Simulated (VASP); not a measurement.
# BeTe in VASP: further runs

BeTe is run at these levels: PBE, PBE0; tasks: single point.

All numbers are computed with VASP 6.6.1; they aren't measurements. Logs are shortened: lines on timing, memory, paths and dates and some standing lists are left out, and cuts for length are marked.

### 1 The cell of the first run

Symmetry: Imm2, No. 44, orthorhombic system. The conventional cell has a = 3.917 Å, b = 3.917 Å, c = 5.485 Å, α = 90.00°, β = 90.00°, γ = 90.00°. Te (site symmetry mm2) has 4 Be at 2.35 to 2.44 Å within 3.1 Å. Within 3.1 Å of Be (site symmetry mm2) lie 4 Te at 2.35 to 2.44 Å.

### 2 Single point, PBE, non-collinear spin, zero start, spin-orbit coupling (last atom moved by 0.08 Å along z, cell strained by -1.0% along z)

INCAR reads:

```
GGA      = PE             # functional
LSORBIT  = True           # spin-orbit coupling
MAGMOM   = 0 0 0 0 0 0    # initial moments
LORBIT   = 11             # projections on sites
ISMEAR   = 0              # smearing method
SIGMA    = 0.03           # smearing width, eV
LWAVE    = False          # write WAVECAR
LCHARG   = False          # write CHGCAR
ISIF     = 2              # what is computed and relaxed
PREC     = Accurate       # precision mode
LASPH    = True           # aspherical terms in the spheres
LREAL    = False          # projectors in reciprocal space
ALGO     = Normal         # electronic algorithm
EDIFF    = 1E-6           # SCF threshold, eV
NELM     = 200            # most SCF steps
GGA_COMPAT= False        
ENCUT    = 320            # plane-wave cutoff, eV
EFERMI   = MIDGAP
```

KPOINTS reads:

```
Automatic mesh
0
Gamma
  7 7 7
  0 0 0
```

POSCAR reads:

```
BeTe
1.0
    0.0000000000      2.7700000000      2.7423000000
    2.7700000000      0.0000000000      2.7423000000
    2.7700000000      2.7700000000      0.0000000000
Te Be
1 1
Direct
    0.7500000000      0.7500000000      0.7500000000
    0.0144404300      0.0144404300     -0.0144404300
```

Potentials or basis: VASP PAW PBE potentials, release 64 (Te, Be).

Started as:

```
$ cat potpaw_PBE.64/Te/POTCAR potpaw_PBE.64/Be/POTCAR > POTCAR
$ mpirun -np 1 vasp_ncl > vasp.out
```

OUTCAR:

```text
GGA = PE
   LSORBIT = True
   LORBIT = 11
   ISMEAR = 0
   ISIF = 2
   PREC = Accurate
   LASPH = True
   LREAL = False
   EDIFF = 1E-6
   NELM = 200
   ENCUT = 320
   EFERMI = MIDGAP

 Found    112 irreducible k-points:

 Following reciprocal coordinates:
            Coordinates               Weight
  0.000000  0.000000  0.000000      1.000000
  0.142857  0.000000  0.000000      2.000000
 -0.142857 -0.000000  0.000000      2.000000
  0.000000  0.000000 -0.142857      2.000000
 -0.000000 -0.000000  0.142857      2.000000
  0.285714  0.000000  0.000000      2.000000
   k-points           NKPTS =    112   k-points in BZ     NKDIM =    112   number of bands    NBANDS=     16
   number of dos      NEDOS =    301   number of ions     NIONS =      2
   total plane-waves  NPLWV =  13824
   dimension x,y,z NGX =    24 NGY =   24 NGZ =   24
   dimension x,y,z NGXF=    48 NGYF=   48 NGZF=   48
   ions per type =               1   1
   NGX,Y,Z   is equivalent  to a cutoff of  10.24, 10.24, 10.19 a.u.
   NGXF,Y,Z  is equivalent  to a cutoff of  20.47, 20.47, 20.37 a.u.
 SYSTEM =  unknown system
   PREC   = accura    normal or accurate (medium, high low for compatibility)
   ISTART =      0    job   : 0-new  1-cont  2-samecut
   ICHARG =      2    charge: 1-file 2-atom 10-const
   ISPIN  =      1    spin polarized calculation?
   LNONCOLLINEAR =      T non collinear calculations
   LSORBIT =      T    spin-orbit coupling
   LASPH  =      T    aspherical Exc in radial PAW
   ENCUT  =  320.0 eV  23.52 Ry    4.85 a.u.   5.69  5.69  5.71*2*pi/ulx,y,z
   NELM   =    200;   NELMIN=  2; NELMDL= -5     # of ELM steps
   EDIFF  = 0.1E-05   stopping-criterion for ELM
   LREAL  =      F    real-space projection
   EDIFFG = 0.1E-04   stopping-criterion for IOM
   NSW    =      0    number of steps for IOM
   IBRION =     -1    ionic relax: 0-MD 1-quasi-New 2-CG
   NFREE  =      0    steps in history (QN), initial steepest desc. (CG)
   ISIF   =      2    stress and relaxation
   ISYM   =      2    0-nonsym 1-usesym 2-fastsym
   POTIM  = 0.5000    time-step for ionic-motion
   TEBEG  =    0.0;   TEEND  =   0.0 temperature during run

   SCALEE = 1.0000    scale energy and forces
   PSTRESS=    0.0 pullay stress
   NELECT =       8.0000    total number of electrons
   NUPDOWN=      -1.0000    fix difference up-down
   EMIN   =  10.00;   EMAX   =-10.00  energy-range for DOS
   EFERMI =   0.00;   METHOD = MIDGAP
   ISMEAR =     0;   SIGMA  =   0.03  broadening in eV -4-tet -1-fermi 0-gaus
   EFERMI_NEDOS =   21; number of points for ismear=-14 and -15
   IALGO  =     38    algorithm
   IMIX   =      4    mixing-type and parameters
     AMIX     =   0.40;   BMIX     =  1.00
     AMIX_MAG =   1.60;   BMIX_MAG =  1.00
  volume/ion in A,a.u.               =      21.04       141.99
  Fermi-wavevector in a.u.,A,eV,Ry     =   0.941319  1.778834 12.055861  0.886081
  Thomas-Fermi vector in A             =   2.068818
   LORBIT       =     11    0 simple, 1 ext, 2 COOP (PROOUT), +10 PAW based schemes
   GGA     = PE    functional components
   LHFCALC =     F    Hartree Fock is set to
   AEXX    =    0.0000 exact exchange contribution
   IVDW    =     0    specifies the selected vdW correction
   LEPSILON=     F    determine dielectric tensor
   LRPA    =     F    only Hartree local field effects (RPA)

   CSHIFT  =0.1000    complex shift for real part using Kramers Kronig

   OMEGAMAX=  -1.0    maximum frequency
 Gauss-broadening in eV      SIGMA  =   0.03
  energy-cutoff  :      320.00
  volume of cell :       42.08
 maximum number of plane-waves:      1114
   NGX = 11   NGY = 11   NGZ = 11

 number of electron       8.0000000 magnetization       0.0000000      0.0000000      0.0000000

 number of electron       8.0000001 magnetization      -0.0000000      0.0000000      0.0000000

 number of electron       8.0000001 magnetization      -0.0000000      0.0000000     -0.0000000

 Free energy of the ion-electron system (eV)
  ---------------------------------------------------
  ext. energy  EPLUGINS =         0.00000000
  ---------------------------------------------------
  free energy    TOTEN  =        -7.62826215 eV

  energy without entropy =       -7.62826215  energy(sigma->0) =       -7.62826215

 E-fermi :   6.9230     XC(G=0):  -9.2971

 val. band max:        6.2433045145   @ k =   0.0000   0.0000   0.0000
 cond. band min:       7.6026185967   @ k =  -0.4286  -0.4286   0.0000
 fundamental gap:      1.3593140822
 Fermi energy:         6.9229615556

 k-point     1 :       0.0000    0.0000    0.0000
  band No.  band energies     occupation
      1      -6.9180      1.00000
      2      -6.9180      1.00000
      3       5.0998      1.00000
      4       5.0998      1.00000
      5       5.9549      1.00000
      6       5.9549      1.00000
[... 8 lines left out ...]
     15      10.0549      0.00000
     16      10.0549      0.00000

 k-point     2 :       0.1429    0.0000    0.0000
  band No.  band energies     occupation
      1      -6.7089      1.00000
      2      -6.7086      1.00000
      3       3.8386      1.00000
      4       3.8908      1.00000
      5       5.2403      1.00000
      6       5.3161      1.00000
[... 8 lines left out ...]
     15      11.5743      0.00000
     16      11.6007      0.00000

 k-point     3 :      -0.1429   -0.0000    0.0000
  band No.  band energies     occupation
      1      -6.7089      1.00000
      2      -6.7086      1.00000
      3       3.8386      1.00000
      4       3.8908      1.00000
      5       5.2403      1.00000
      6       5.3161      1.00000
[... 8 lines left out ...]
     15      11.5743      0.00000
     16      11.6007      0.00000

 k-point     4 :       0.0000    0.0000   -0.1429
  band No.  band energies     occupation
      1      -6.7096      1.00000
      2      -6.7093      1.00000
      3       4.0317      1.00000
      4       4.0670      1.00000
      5       5.1224      1.00000
      6       5.1501      1.00000
[... 8 lines left out ...]
     15      11.5358      0.00000
     16      11.5485      0.00000

 k-point     5 :      -0.0000   -0.0000    0.1429
  band No.  band energies     occupation
      1      -6.7096      1.00000
      2      -6.7093      1.00000
      3       4.0317      1.00000
      4       4.0670      1.00000
      5       5.1224      1.00000
      6       5.1501      1.00000
[... 8 lines left out ...]
     15      11.5358      0.00000
     16      11.5485      0.00000

 k-point     6 :       0.2857    0.0000    0.0000
  band No.  band energies     occupation
      1      -6.1445      1.00000
      2      -6.1439      1.00000
      3       1.5812      1.00000
      4       1.5963      1.00000
      5       4.6666      1.00000
      6       4.6891      1.00000
[... 8 lines left out ...]
     15      13.4743      0.00000
     16      13.4858      0.00000

 [... further k-points ...]
[... 5 lines left out ...]
  --------------------------------------------------------------------------------------
  -------------------------------------------------------------------------------------
  Total        1.3962516      1.3962516      1.5016737     -0.5159488      0.0000000      0.0000000
  in kB       53.1581391     53.1581391     57.1717737    -19.6432198      0.0000000      0.0000000
  external PRESSURE =      54.4960173 kB  Pullay stress =       0.0000000 kB

 VOLUME and BASIS-vectors are now :
 -----------------------------------------------------------------------------
  energy-cutoff  :      320.00
  volume of cell :       42.08
      direct lattice vectors                 reciprocal lattice vectors
     0.000000000  2.770000000  2.742300000    -0.180505415  0.180505415  0.182328702
     2.770000000  0.000000000  2.742300000     0.180505415 -0.180505415  0.182328702
     2.770000000  2.770000000  0.000000000     0.180505415  0.180505415 -0.182328702

 POSITION                                       TOTAL-FORCE (eV/Angst)
 -----------------------------------------------------------------------------------
      4.15500      4.15500      4.11345         0.000000      0.000000      0.623448
      2.77000      2.77000      0.07920         0.000000      0.000000     -0.623448
 -----------------------------------------------------------------------------------
    total drift:                               -0.000000     -0.000000      0.000004

  FREE ENERGIE OF THE ION-ELECTRON SYSTEM (eV)
  ---------------------------------------------------
  free  energy   TOTEN  =        -7.6282621453 eV

  energy  without entropy=       -7.6282621453  energy(sigma->0) =       -7.62826215

 Spin-Orbit-Coupling matrix elements

 Ion:    1  E_soc:     -0.1714157
 l=   1
     0.0000000    -0.0284557    -0.0283694
    -0.0284557     0.0000000    -0.0284557
    -0.0283694    -0.0284557     0.0000000
 l=   2
     0.0000000    -0.0000599     0.0000000    -0.0000599    -0.0000820
    -0.0000599     0.0000000    -0.0000619    -0.0000594    -0.0000210
     0.0000000    -0.0000619     0.0000000    -0.0000619     0.0000000
    -0.0000599    -0.0000594    -0.0000619     0.0000000    -0.0000210
    -0.0000820    -0.0000210     0.0000000    -0.0000210     0.0000000
 l=   3
     0.0000000     0.0000000     0.0000000     0.0000000     0.0000000     0.0000000     0.0000000
     0.0000000     0.0000000     0.0000000     0.0000000     0.0000000     0.0000000     0.0000000
     0.0000000     0.0000000     0.0000000     0.0000000     0.0000000     0.0000000     0.0000000
     0.0000000     0.0000000     0.0000000     0.0000000     0.0000000     0.0000000     0.0000000
     0.0000000     0.0000000     0.0000000     0.0000000     0.0000000     0.0000000     0.0000000
     0.0000000     0.0000000     0.0000000     0.0000000     0.0000000     0.0000000     0.0000000
     0.0000000     0.0000000     0.0000000     0.0000000     0.0000000     0.0000000     0.0000000

 Ion:    2  E_soc:     -0.0000088
 l=   1
     0.0000000    -0.0000015    -0.0000014
    -0.0000015     0.0000000    -0.0000015
    -0.0000014    -0.0000015     0.0000000
 l=   2
     0.0000000     0.0000000     0.0000000     0.0000000     0.0000000
     0.0000000     0.0000000     0.0000000     0.0000000     0.0000000
     0.0000000     0.0000000     0.0000000     0.0000000     0.0000000
     0.0000000     0.0000000     0.0000000     0.0000000     0.0000000
     0.0000000     0.0000000     0.0000000     0.0000000     0.0000000
 l=   3
     0.0000000     0.0000000     0.0000000     0.0000000     0.0000000     0.0000000     0.0000000
     0.0000000     0.0000000     0.0000000     0.0000000     0.0000000     0.0000000     0.0000000
     0.0000000     0.0000000     0.0000000     0.0000000     0.0000000     0.0000000     0.0000000
     0.0000000     0.0000000     0.0000000     0.0000000     0.0000000     0.0000000     0.0000000
     0.0000000     0.0000000     0.0000000     0.0000000     0.0000000     0.0000000     0.0000000
     0.0000000     0.0000000     0.0000000     0.0000000     0.0000000     0.0000000     0.0000000
     0.0000000     0.0000000     0.0000000     0.0000000     0.0000000     0.0000000     0.0000000

 total charge

# of ion       s       p       d       tot
------------------------------------------
    1        1.331   2.177   0.039   3.546
    2        0.389   0.620   0.000   1.009
--------------------------------------------------
tot          1.719   2.797   0.039   4.555

 magnetization (x)

# of ion       s       p       d       tot
------------------------------------------
    1        0.000   0.000   0.000   0.000
    2        0.000   0.000   0.000   0.000
--------------------------------------------------
tot          0.000   0.000   0.000   0.000

 magnetization (y)

# of ion       s       p       d       tot
------------------------------------------
    1        0.000  -0.000   0.000  -0.000
    2        0.000  -0.000   0.000  -0.000
--------------------------------------------------
tot          0.000  -0.000   0.000  -0.000

 magnetization (z)

# of ion       s       p       d       tot
------------------------------------------
    1        0.000   0.000   0.000   0.000
    2        0.000   0.000   0.000   0.000
--------------------------------------------------
tot          0.000   0.000   0.000   0.000
```

Wall time 39 s (1 thread of AMD EPYC 9R45 (Zen 5), shared host); peak memory 0.2 GiB.

What came out:

- Free energy: -7.6283 eV
- Pressure: 5.4 GPa
- Largest force: 0.623 eV/Å
- Net moment: 0.00 μB per cell
- Valence electrons inside the program's atomic spheres: Te 3.55; Be 1.01

Forces in eV/Å, atoms in the order of the input:
```
Te   0.000  0.000  0.623
Be   0.000  0.000 -0.623
```

Moments on the atoms (μB; x, y, z):
```
Te  0.00 0.00 0.00
Be  0.00 0.00 0.00
```

Caveat: the cell differs from its parent crystal (last atom moved by 0.08 Å along z, cell strained by -1.0% along z); the cell stands under pressure.

### 3 Single point, PBE, non-collinear spin, zero start, spin-orbit coupling (last atom moved by 0.08 Å along z, cell strained by -1.0% along z)

INCAR: that of step 2 with these lines changed.

```diff
@@ -16,3 +16,3 @@
 GGA_COMPAT= False        
-ENCUT    = 320            # plane-wave cutoff, eV
+ENCUT    = 560            # plane-wave cutoff, eV
 EFERMI   = MIDGAP
```

KPOINTS reads:

```
Automatic mesh
0
Gamma
  11 11 11
  0 0 0
```

POSCAR is that of step 2.

Potentials or basis: VASP PAW PBE potentials, release 64 (Te, Be).

Started as:

```
$ cat potpaw_PBE.64/Te/POTCAR potpaw_PBE.64/Be/POTCAR > POTCAR
$ mpirun -np 1 vasp_ncl > vasp.out
```

It took 4.3 min on 1 thread of AMD EPYC 9R45 (Zen 5), shared host; peak memory 0.58 GiB.

The run converged. Its results:

```
Free energy                                           : -7.6320 eV
Pressure                                              : 5.4 GPa
Largest force                                         : 0.623 eV/Å
Net moment                                            : 0.00 μB per cell
Valence electrons inside the program's atomic spheres : Te 3.54; Be 1.01
```

Forces in eV/Å, atoms in the order of the input:
```
Te   0.000  0.000  0.623
Be   0.000  0.000 -0.623
```

Stress tensor (GPa, compression positive):
```
 5.29 -1.97  0.00
-1.97  5.29  0.00
 0.00  0.00  5.69
```

Moments on the atoms (μB; x, y, z):
```
Te  0.00 0.00 0.00
Be  0.00 0.00 0.00
```

Caveat: the cell differs from its parent crystal (last atom moved by 0.08 Å along z, cell strained by -1.0% along z); the cell stands under pressure.

### 4 Single point, PBE0

This run uses another cell than the first one, of 21.25 Å³/atom.

POSCAR reads:

```
BeTe
1.0
    0.0000000000      2.7700000000      2.7700000000
    2.7700000000      0.0000000000      2.7700000000
    2.7700000000      2.7700000000      0.0000000000
Te Be
1 1
Direct
    0.7500000000      0.7500000000      0.7500000000
    0.0000000000      0.0000000000      0.0000000000
```

INCAR.step1 reads:

```
SYSTEM = BeTe
ALGO = Normal
EDIFF = 1E-5
ENCUT = 520
GGA = PE
ISIF = 2
ISMEAR = -1
LASPH = .TRUE.
LCHARG = .FALSE.
LREAL = .FALSE.
LWAVE = .TRUE.
NBANDS = 11
NELM = 60
PREC = Accurate
SIGMA = 0.05
```

INCAR.step2 reads:

```
SYSTEM = BeTe
AEXX = 0.25
ALGO = Normal
EDIFF = 1E-6
ENCUT = 520
GGA = PE
ISIF = 2
ISMEAR = -1
ISTART = 1
LASPH = .TRUE.
LCHARG = .FALSE.
LHFCALC = .TRUE.
LREAL = .FALSE.
LWAVE = .FALSE.
NBANDS = 11
NELM = 60
PREC = Accurate
PRECFOCK = Normal
SIGMA = 0.05
```

KPOINTS reads:

```
k-points
0
G
  6 6 6
  0 0 0
```

Started as:

```
$ cat potpaw_PBE.64/Te/POTCAR potpaw_PBE.64/Be/POTCAR > POTCAR
$ cp INCAR.step1 INCAR
$ mpirun -np 1 vasp_std > vasp.out
$ cp INCAR.step2 INCAR
$ mpirun -np 1 vasp_std > vasp.out
```

It took 6.9 min on 1 thread of Intel Xeon Platinum 8559C (Emerald Rapids), shared host; peak memory 0.19 GiB.

It converged, with:

- Free energy: -9.3222 eV
- Pressure: 3.1 GPa
- Band gap on the k mesh: 3.18 eV (least direct gap 5.11 eV)

Levels at points of the mesh, in eV from the valence-band top:
```csv
k point,band 1,band 2,band 3,band 4,band 5,band 6,band 7,band 8,band 9
"(0.00, 0.00, 0.00)",-13.90,0.00,0.00,0.00,5.11,5.11,5.11,5.65,10.16
"(0.50, 0.00, 0.00)",-12.24,-6.55,-1.34,-1.34,4.65,6.15,6.15,9.52,13.08
"(0.50, 0.50, 0.00)",-11.62,-6.04,-3.13,-3.13,3.18,3.99,12.16,12.16,13.91
```

Caveat: the cell stands under pressure; the PAW data sets were made with another functional, which shifts forces and pressure a little; spin-orbit coupling is left out, which moves the levels of the heavy elements.

### 5 Summary

```tsv
level	spin	cell	k mesh	cutoff (eV)	smearing	tolerance level	purpose	dipole correction	grid for exact exchange (PRECFOCK)	share of exact exchange	pressure (GPa)	moment (μB)	largest force (eV/Å)
PBE	non-collinear, zero start, SOC	a = 3.898, b = 3.898, c = 3.917 Å, angles 59.8, 59.8, 60.3°, 2 atoms, atomic positions A	7 × 7 × 7	320	gaussian 0.03 eV	standard	stress	-	-	-	5.4	0.00	0.62
PBE	non-collinear, zero start, SOC	a = 3.898, b = 3.898, c = 3.917 Å, angles 59.8, 59.8, 60.3°, 2 atoms, atomic positions A	11 × 11 × 11	560	gaussian 0.03 eV	standard	stress	-	-	-	5.4	0.00	0.62
PBE0	off	a = 3.917 Å, angles 60.0°, 2 atoms, atomic positions B	6 × 6 × 6	520	fermi-dirac 0.05 eV	-	-	no	Normal	0.25	3.1	-	-
```

Alike in all rows: task single point; potentials or basis VASP PAW PBE potentials, release 64 (Te, Be).

Caveats: the cell stands under pressure; the PAW data sets were made with another functional, which shifts forces and pressure a little (at least some runs); spin-orbit coupling is left out, which moves the levels of the heavy elements (at least some runs).

Absolute energies hang on the potentials; compare differences alone.
